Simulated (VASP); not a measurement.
# W in VASP: further runs

The runs below take W through electric field gradients, with PBE.

All numbers are computed with VASP 6.6.1; they aren't measurements. Logs are shortened: lines on timing, memory, paths and dates and some standing lists are left out, and cuts for length are marked.

## (1) The cell of the first run

The structure is cubic, space group Fm-3m (No. 225). Conventional cell: a = 4.036 Å, b = 4.036 Å, c = 4.036 Å, α = 90.00°, β = 90.00°, γ = 90.00°. W (site symmetry m-3m) has 12 W at 2.85 Å within 3.8 Å.

This isn't the form of W at room conditions, which is bcc.

## (2) Electric field gradients, PBE

File INCAR:

```
SYSTEM = W
ALGO = Normal
EDIFF = 1E-8
ENCUT = 520
GGA = PE
ISIF = 2
ISMEAR = -1
LASPH = .TRUE.
LCHARG = .FALSE.
LEFG = .TRUE.
LREAL = .FALSE.
LWAVE = .FALSE.
NBANDS = 13
NELM = 80
PREC = Accurate
SIGMA = 0.05
```

File KPOINTS:

```
k-points
0
G
  5 5 5
  0 0 0
```

File POSCAR:

```
W
1.0
    0.0000000000      2.0182384195      2.0182384195
    2.0182384195      0.0000000000      2.0182384195
    2.0182384195      2.0182384195      0.0000000000
W
1
Direct
    0.0000000000      0.0000000000      0.0000000000
```

Potentials or basis: VASP PAW PBE potentials, release 64 (W_sv).

Started as:

```
> cat potpaw_PBE.64/W_sv/POTCAR > POTCAR
> mpirun -np 1 vasp_std > vasp.out
```

OUTCAR:

```text
SYSTEM = W
   EDIFF = 1E-8
   ENCUT = 520
   GGA = PE
   ISIF = 2
   ISMEAR = -1
   LASPH = .TRUE.
   LREAL = .FALSE.
   NELM = 80
   PREC = Accurate

 ion  position               nearest neighbor table
   1  0.000  0.000  0.000-

  LATTYP: Found a face centered cubic cell.
 ALAT       =     4.0364768390

  Lattice vectors:

 A1 = (   0.0000000000,   2.0182384195,   2.0182384195)
 A2 = (   2.0182384195,   0.0000000000,   2.0182384195)
 A3 = (   2.0182384195,   2.0182384195,   0.0000000000)

Analysis of symmetry for initial positions (statically):
=====================================================================
 Subroutine PRICEL returns:
 Original cell was already a primitive cell.

 Routine SETGRP: Setting up the symmetry group for a
 face centered cubic supercell.

 Subroutine GETGRP returns: Found 48 space group operations
 (whereof 48 operations were pure point group operations)
 out of a pool of 48 trial point group operations.

The static configuration has the point symmetry O_h .

Analysis of symmetry for dynamics (positions and initial velocities):
=====================================================================
 Subroutine PRICEL returns:
 Original cell was already a primitive cell.

 Routine SETGRP: Setting up the symmetry group for a
 face centered cubic supercell.

 Subroutine GETGRP returns: Found 48 space group operations
 (whereof 48 operations were pure point group operations)
 out of a pool of 48 trial point group operations.

The dynamic configuration has the point symmetry O_h .

 Subroutine INISYM returns: Found 48 space group operations
 (whereof 48 operations are pure point group operations),
 and found     1 'primitive' translations

----------------------------------------------------------------------------------------

                                     Primitive cell

  volume of cell :      16.4417

  direct lattice vectors                    reciprocal lattice vectors
     0.000000000  2.018238419  2.018238419    -0.247740800  0.247740800  0.247740800
     2.018238419  0.000000000  2.018238419     0.247740800 -0.247740800  0.247740800
     2.018238419  2.018238419  0.000000000     0.247740800  0.247740800 -0.247740800

  length of vectors
     2.854220145  2.854220145  2.854220145     0.429099652  0.429099652  0.429099652

  position of ions in fractional coordinates (direct lattice)
     0.000000000  0.000000000  0.000000000

  ion indices of the primitive-cell ions
   primitive index   ion index
                 1           1

----------------------------------------------------------------------------------------

 KPOINTS: k-points

Automatic generation of k-mesh.
 Grid dimensions read from file:
 generate k-points for:    5    5    5

 Generating k-lattice:

  Cartesian coordinates                     Fractional coordinates (reciprocal lattice)
    -0.049548160  0.049548160  0.049548160     0.200000000  0.000000000  0.000000000
     0.049548160 -0.049548160  0.049548160     0.000000000  0.200000000  0.000000000
     0.049548160  0.049548160 -0.049548160     0.000000000  0.000000000  0.200000000

  Length of vectors
     0.085819930  0.085819930  0.085819930

  Shift w.r.t. Gamma in fractional coordinates (k-lattice)
     0.000000000  0.000000000  0.000000000

 Subroutine IBZKPT returns following result:
 ===========================================

 Found     10 irreducible k-points:

 Following reciprocal coordinates:
            Coordinates               Weight
  0.000000  0.000000  0.000000      1.000000
  0.200000  0.000000  0.000000      8.000000
  0.400000  0.000000  0.000000      8.000000
  0.200000  0.200000  0.000000      6.000000
  0.400000  0.200000  0.000000     24.000000
 -0.400000  0.200000  0.000000     24.000000
 -0.200000  0.200000  0.000000     12.000000
  0.400000  0.400000  0.000000      6.000000
 -0.400000  0.400000  0.000000     12.000000
 -0.400000  0.400000  0.200000     24.000000
   k-points           NKPTS =     10   k-points in BZ     NKDIM =     10   number of bands    NBANDS=     13
   number of dos      NEDOS =    301   number of ions     NIONS =      1
   total plane-waves  NPLWV =  13824
   dimension x,y,z NGX =    24 NGY =   24 NGZ =   24
   dimension x,y,z NGXF=    48 NGYF=   48 NGZF=   48
   ions per type =               1
   NGX,Y,Z   is equivalent  to a cutoff of  13.98, 13.98, 13.98 a.u.
   NGXF,Y,Z  is equivalent  to a cutoff of  27.96, 27.96, 27.96 a.u.
 SYSTEM =  W
   PREC   = accura    normal or accurate (medium, high low for compatibility)
   ISTART =      0    job   : 0-new  1-cont  2-samecut
   ICHARG =      2    charge: 1-file 2-atom 10-const
   ISPIN  =      1    spin polarized calculation?
   LNONCOLLINEAR =      F non collinear calculations
   LSORBIT =      F    spin-orbit coupling
   LASPH  =      T    aspherical Exc in radial PAW
   ENCUT  =  520.0 eV  38.22 Ry    6.18 a.u.   5.31  5.31  5.31*2*pi/ulx,y,z
   NELM   =     80;   NELMIN=  2; NELMDL= -5     # of ELM steps
   EDIFF  = 0.1E-07   stopping-criterion for ELM
   LREAL  =      F    real-space projection
   EDIFFG = 0.1E-06   stopping-criterion for IOM
   NSW    =      0    number of steps for IOM
   IBRION =     -1    ionic relax: 0-MD 1-quasi-New 2-CG
   NFREE  =      0    steps in history (QN), initial steepest desc. (CG)
   ISIF   =      2    stress and relaxation
   ISYM   =      2    0-nonsym 1-usesym 2-fastsym
   POTIM  = 0.5000    time-step for ionic-motion
   TEBEG  =    0.0;   TEEND  =   0.0 temperature during run
   PSTRESS=    0.0 pullay stress
   NELECT =      14.0000    total number of electrons
   NUPDOWN=      -1.0000    fix difference up-down
   EMIN   =  10.00;   EMAX   =-10.00  energy-range for DOS
   EFERMI =   0.00;   METHOD = LEGACY
   ISMEAR =    -1;   SIGMA  =   0.05  broadening in eV -4-tet -1-fermi 0-gaus
   EFERMI_NEDOS =   21; number of points for ismear=-14 and -15
   IALGO  =     38    algorithm
   IMIX   =      4    mixing-type and parameters
     AMIX     =   0.40;   BMIX     =  1.00
     AMIX_MAG =   1.60;   BMIX_MAG =  1.00
  volume/ion in A,a.u.               =      16.44       110.95
  Fermi-wavevector in a.u.,A,eV,Ry     =   1.551678  2.932247 32.758826  2.407706
  Thomas-Fermi vector in A             =   2.656163
   LORBIT       =      0    0 simple, 1 ext, 2 COOP (PROOUT), +10 PAW based schemes
   GGA     = PE    functional components
   LHFCALC =     F    Hartree Fock is set to
   AEXX    =    0.0000 exact exchange contribution
   IVDW    =     0    specifies the selected vdW correction
   LEPSILON=     F    determine dielectric tensor
   LRPA    =     F    only Hartree local field effects (RPA)
 non-spin polarized calculation
  energy-cutoff  :      520.00
  volume of cell :       16.44
 maximum number of plane-waves:       459
 NGX is ok and might be reduce to    24
   NGX = 11   NGY = 11   NGZ = 11

 number of electron      14.0000002 magnetization

 Free energy of the ion-electron system (eV)
  ---------------------------------------------------
  ext. energy  EPLUGINS =         0.00000000
  ---------------------------------------------------
  free energy    TOTEN  =       -12.50021273 eV

  energy without entropy =      -12.48600658  energy(sigma->0) =      -12.49310965

 E-fermi :  10.8493     XC(G=0): -13.4252

 val. band max:       10.3787812575   @ k =   0.2000   0.0000   0.0000
 cond. band min:      10.8919101321   @ k =   0.2000   0.2000   0.0000
 fundamental gap:      0.5131288746
 Fermi energy:        10.8492504419

 k-point     1 :       0.0000    0.0000    0.0000
  band No.  band energies     occupation
      1     -63.2107      2.00000
      2     -26.8444      2.00000
      3     -26.8444      2.00000
      4     -26.8444      2.00000
      5       1.4797      2.00000
      6       9.9047      2.00000
      7       9.9047      2.00000
      8       9.9047      2.00000
      9      13.0285      0.00000
     10      13.0285      0.00000
     11      23.2368      0.00000
     12      28.4634      0.00000
     13      28.4634      0.00000

 k-point     2 :       0.2000    0.0000    0.0000
  band No.  band energies     occupation
      1     -63.1745      2.00000
      2     -27.2559      2.00000
      3     -26.8979      2.00000
      4     -26.8979      2.00000
      5       3.0384      2.00000
      6       9.0224      2.00000
      7      10.3788      1.99984
      8      10.3788      1.99984
      9      12.8143      0.00000
     10      12.8143      0.00000
     11      24.3614      0.00000
     12      26.5210      0.00000
     13      31.4734      0.00000

 k-point     3 :       0.4000    0.0000    0.0000
  band No.  band energies     occupation
      1     -63.1154      2.00000
      2     -27.8807      2.00000
      3     -26.9830      2.00000
      4     -26.9830      2.00000
      5       4.7964      2.00000
      6       9.8365      2.00000
      7       9.8365      2.00000
      8      10.1981      2.00000
      9      14.8713      0.00000
     10      14.8713      0.00000
     11      21.4341      0.00000
     12      24.1271      0.00000
     13      30.3618      0.00000

 k-point     4 :       0.2000    0.2000    0.0000
  band No.  band energies     occupation
      1     -63.1625      2.00000
      2     -27.2411      2.00000
      3     -26.9894      2.00000
      4     -26.9894      2.00000
      5       3.5687      2.00000
      6       8.1653      2.00000
      7      10.8919      0.59753
      8      11.2847      0.00033
      9      11.2847      0.00033
     10      13.7632      0.00000
     11      27.3209      0.00000
     12      27.4059      0.00000
     13      29.3215      0.00000

 k-point     5 :       0.4000    0.2000    0.0000
  band No.  band energies     occupation
      1     -63.1111      2.00000
      2     -27.6936      2.00000
      3     -27.1357      2.00000
      4     -27.0857      2.00000
      5       5.6006      2.00000
      6       7.7516      2.00000
      7       9.3159      2.00000
      8      11.4994      0.00000
      9      14.5854      0.00000
     10      15.3024      0.00000
     11      23.2887      0.00000
     12      26.8081      0.00000
     13      28.2141      0.00000

 k-point     6 :      -0.4000    0.2000    0.0000
  band No.  band energies     occupation
      1     -63.0913      2.00000
      2     -27.8362      2.00000
      3     -27.2878      2.00000
      4     -27.0553      2.00000
      5       6.2207      2.00000
      6       8.2169      2.00000
      7       9.7079      2.00000
      8      10.9206      0.38714
      9      14.6904      0.00000
     10      17.5307      0.00000
     11      20.4874      0.00000
     12      25.7872      0.00000
     13      27.6799      0.00000

 k-point     7 :      -0.2000    0.2000    0.0000
  band No.  band energies     occupation
      1     -63.1306      2.00000
      2     -27.5508      2.00000
      3     -27.1664      2.00000
      4     -26.9395      2.00000
      5       5.1468      2.00000
      6       8.3033      2.00000
      7       9.5278      2.00000
      8      11.3282      0.00014
      9      11.7831      0.00000
     10      15.5764      0.00000
     11      24.4633      0.00000
     12      28.0552      0.00000
     13      28.5039      0.00000

 k-point     8 :       0.4000    0.4000    0.0000
  band No.  band energies     occupation
      1     -63.0841      2.00000
      2     -27.8197      2.00000
      3     -27.2183      2.00000
      4     -27.2183      2.00000
      5       5.1891      2.00000
      6       6.2250      2.00000
      7      11.9826      0.00000
      8      14.9446      0.00000
      9      14.9446      0.00000
     10      15.1820      0.00000
     11      23.9884      0.00000
     12      23.9884      0.00000
     13      25.6788      0.00000

 k-point     9 :      -0.4000    0.4000    0.0000
  band No.  band energies     occupation
      1     -63.0718      2.00000
      2     -27.7939      2.00000
      3     -27.4336      2.00000
      4     -27.2000      2.00000
      5       5.7870      2.00000
      6       6.7954      2.00000
      7      11.0001      0.09336
      8      13.6770      0.00000
      9      15.4822      0.00000
     10      18.8301      0.00000
     11      19.6418      0.00000
     12      24.4501      0.00000
     13      25.2344      0.00000

 k-point    10 :      -0.4000    0.4000    0.2000
  band No.  band energies     occupation
      1     -63.0793      2.00000
      2     -27.7074      2.00000
      3     -27.4440      2.00000
      4     -27.1891      2.00000
      5       6.8285      2.00000
      6       7.7149      2.00000
      7       8.5968      2.00000
      8      12.4779      0.00000
      9      14.9803      0.00000
     10      18.2704      0.00000
     11      22.0685      0.00000
     12      23.4410      0.00000
     13      26.8619      0.00000

------------------------ aborting loop because EDIFF is reached ----------------------------------------

  FORCE on cell =-STRESS in cart. coord.  units (eV):
  Direction    XX          YY          ZZ          XY          YZ          ZX
  --------------------------------------------------------------------------------------
  -------------------------------------------------------------------------------------
  Total       -0.0140611     -0.0140611     -0.0140611     -0.0000000      0.0000000     -0.0000000
  in kB       -1.3701934     -1.3701934     -1.3701934     -0.0000000      0.0000000     -0.0000000
  external PRESSURE =      -1.3701934 kB  Pullay stress =       0.0000000 kB

 VOLUME and BASIS-vectors are now :
 -----------------------------------------------------------------------------
  energy-cutoff  :      520.00
  volume of cell :       16.44
      direct lattice vectors                 reciprocal lattice vectors
     0.000000000  2.018238419  2.018238419    -0.247740800  0.247740800  0.247740800
     2.018238419  0.000000000  2.018238419     0.247740800 -0.247740800  0.247740800
     2.018238419  2.018238419  0.000000000     0.247740800  0.247740800 -0.247740800

 POSITION                                       TOTAL-FORCE (eV/Angst)
 -----------------------------------------------------------------------------------
      0.00000      0.00000      0.00000         0.000000      0.000000      0.000000
 -----------------------------------------------------------------------------------
    total drift:                                0.000000     -0.000000     -0.000000

  FREE ENERGIE OF THE ION-ELECTRON SYSTEM (eV)
  ---------------------------------------------------
  free  energy   TOTEN  =       -12.5002127321 eV

  energy  without entropy=      -12.4860065760  energy(sigma->0) =      -12.49310965

 Electric field gradients (V/A^2)
---------------------------------------------------------------------
 ion       V_xx      V_yy      V_zz      V_xy      V_xz      V_yz
---------------------------------------------------------------------
   1       0.000     0.000     0.000    -0.000    -0.000    -0.000
---------------------------------------------------------------------

 Electric field gradients after diagonalization (V/A^2)
 (convention: |V_zz| > |V_xx| > |V_yy|)
----------------------------------------------------------------------
 ion       V_xx      V_yy      V_zz     asymmetry (V_yy - V_xx)/ V_zz
----------------------------------------------------------------------
   1       0.000     0.000    -0.000       0.000
----------------------------------------------------------------------

           NMR quadrupolar parameters

 Cq : quadrupolar parameter    Cq=e*Q*V_zz/h
 eta: asymmetry parameters     (V_yy - V_xx)/ V_zz
 Q  : nuclear electric quadrupole moment in mb (millibarn)
----------------------------------------------------------------------
 ion       Cq(MHz)       eta       Q (mb)
----------------------------------------------------------------------
   1      -0.000       0.000       1.000
----------------------------------------------------------------------
```

Wall time 4.6 s (1 thread of Intel Xeon 8259CL, shared host); peak memory 0.14 GiB.

Results:

```
Free energy                             : -12.5002 eV
Pressure                                : -0.1 GPa
Band gap on the k mesh                  : zero (bands 7 and 8 overlap by 2.08 eV)
Largest electric field gradient by atom : zero within the noise of the run
```

Levels at points of the mesh, in eV from the Fermi level:
| k point | band 5 | band 6 | band 7 | band 8 | band 9 | band 10 |
| --- | --- | --- | --- | --- | --- | --- |
| (0.00, 0.00, 0.00) | -9.37 | -0.94 | -0.94 | -0.94 | 2.18 | 2.18 |

Caveat: the k points lie up to 0.54 Å⁻¹ apart, too coarse for converged energies and pressures of a metal; spin-orbit coupling is left out, which moves the levels of the heavy elements.

(Continued in part 2 of 3.)
